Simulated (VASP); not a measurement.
A run of VASP 6.6.1 is set up as follows.

INCAR

```
SYSTEM = Co
ALGO = Normal
EDIFF = 1E-6
ENCUT = 690
GGA = RP
GGA_COMPAT = .FALSE.
ISIF = 2
ISMEAR = -1
LASPH = .TRUE.
LCHARG = .FALSE.
LREAL = .FALSE.
LWAVE = .FALSE.
NBANDS = 14
NELM = 120
PREC = Accurate
SIGMA = 0.1
```

The input KPOINTS:

```
k-points
0
G
  15 15 15
  0 0 0
```

File POSCAR:

```
Co
1.0
    2.2425685048      0.0000000000      0.0000000000
    0.0000000000      2.2425685048      0.0000000000
    0.0000000000      0.0000000000      2.2425685048
Co
1
Direct
    0.0000000000      0.0000000000      0.0000000000
```

Potentials or basis: VASP PAW PBE potentials, release 64 (Co_sv).

The run is started by

```sh
$ cat potpaw_PBE.64/Co_sv/POTCAR > POTCAR
$ mpirun -np 1 vasp_std > vasp.out
```

(1) Estimate the pressure.

(2) Predict the band gap on the k mesh.

## Answers

(1) 15.8 GPa.

(2) zero (an odd number of electrons rules out a gap without spin polarisation).

Caveat: the cell stands under pressure; the PAW data sets were made with another functional, which shifts forces and pressure a little; the run has no spin polarisation.

Timing: the RPBE single point behind this needed 12 s on one MPI rank of Intel Xeon Platinum 8488C (Sapphire Rapids). The host was shared, so the time is rough.
